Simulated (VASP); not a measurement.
Write the native input for VASP 6.6.1 that does the following.

```yaml
Task: single point
Functional: PBE
Potentials_or_basis: VASP PAW PBE potentials, release 64 (Pt, Se)
Cutoff: 520 eV
k_mesh: 12 × 12 × 1
Occupations: fermi-dirac, width 0.02 eV
Spin: no spin polarisation
Dipole_correction: yes
Further_INCAR_settings: ALGO = Normal; EDIFF = 1e-07; NBANDS = 18
```

The structure of PtSe2 lies in POSCAR:

```
PtSe2
1.0
    3.7398150361      0.0000000000      0.0000000000
   -1.8699075181      3.2387748267      0.0000000000
    0.0000000000      0.0000000000     30.0620632936
Pt Se
1 2
Direct
    0.0000000000      0.0000000000      0.2993806484
    0.3333333333      0.6666666667      0.3425724777
    0.6666666667      0.3333333333      0.2561888190
```

This cell differs from its parent crystal: strain +1.0%.

These files were run (other wordings do the same):

INCAR

```
PREC = Accurate
ENCUT = 520
EDIFF = 1E-7
ISMEAR = -1
SIGMA = 0.02
LREAL = False
LASPH = True
NELM = 80
ALGO = Normal
ISIF = 2
LWAVE = False
LCHARG = False
LDIPOL = True
IDIPOL = 3
DIPOL = 0.5 0.5 0.299
GGA = PE
NBANDS = 18
```

KPOINTS

```
Automatic mesh
0
Gamma
  12 12 1
```

Potentials or basis: VASP PAW PBE potentials, release 64 (Pt, Se).

Command:

```console
$ cat potpaw_PBE.64/Pt/POTCAR potpaw_PBE.64/Se/POTCAR > POTCAR
$ mpirun -np 1 vasp_std > vasp.out
```

Results of the run:

| Item | Value |
| --- | --- |
| Largest force | 0.161 eV/Å |
| Band gap on the k mesh | 1.41 eV, indirect (least direct gap 1.58 eV) |

Caveat: the cell differs from its parent crystal (strain +1.0%); spin-orbit coupling is left out, which moves the levels of the heavy elements.

It took 2.1 min on 1 thread of AMD EPYC 9R45 96-Core Processor (Zen 5), on a shared host, peak memory 0.46 GiB.
